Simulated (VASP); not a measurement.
Runs of VASP 6.6.1 on InSb3. The structure is that of space group P4/mmm (No. 123), or close to it. The cells are those of the table. 

```csv
cell,gap on the mesh (eV),pressure (GPa)
"a = 4.570, b = 4.570, c = 5.483 Å, 4 atoms",none,-1.2
"a = 4.956, b = 4.956, c = 4.664 Å, 4 atoms",none,-1.3
"a = 5.057, b = 5.057, c = 4.479 Å, 4 atoms",none,-1.4
"a = 5.160, b = 5.160, c = 4.301 Å, 4 atoms",none,(a)
"a = 4.664, b = 4.664, c = 5.265 Å, 4 atoms",none,-1.3
```

Alike in all rows: task single point; level PBE; potentials or basis VASP PAW PBE potentials, release 64 (In_d, Sb); no spin polarisation; k mesh 10 × 10 × 10; cutoff (eV) 520; smearing gaussian 0.15 eV.

Question: Fill in the values left out.

Answer: (a) -1.7.

Caveats: spin-orbit coupling is left out, which moves the levels of the heavy elements.

A k mesh can miss the band edges, and the runs leave out spin-orbit coupling on In, Sb.

A gap of «none» marks levels without a gap at the run's occupations.

Cost: 5 timed runs behind this (PBE single point; inputs of 4 atoms) took 3.3 to 5.8 min of wall time each (median 4.4 min), on one MPI rank of AMD EPYC 7R43 (Zen 3). Launch command: `mpirun -np 1 vasp_std > vasp.out`. The hosts were shared with other jobs, which can slow a run.
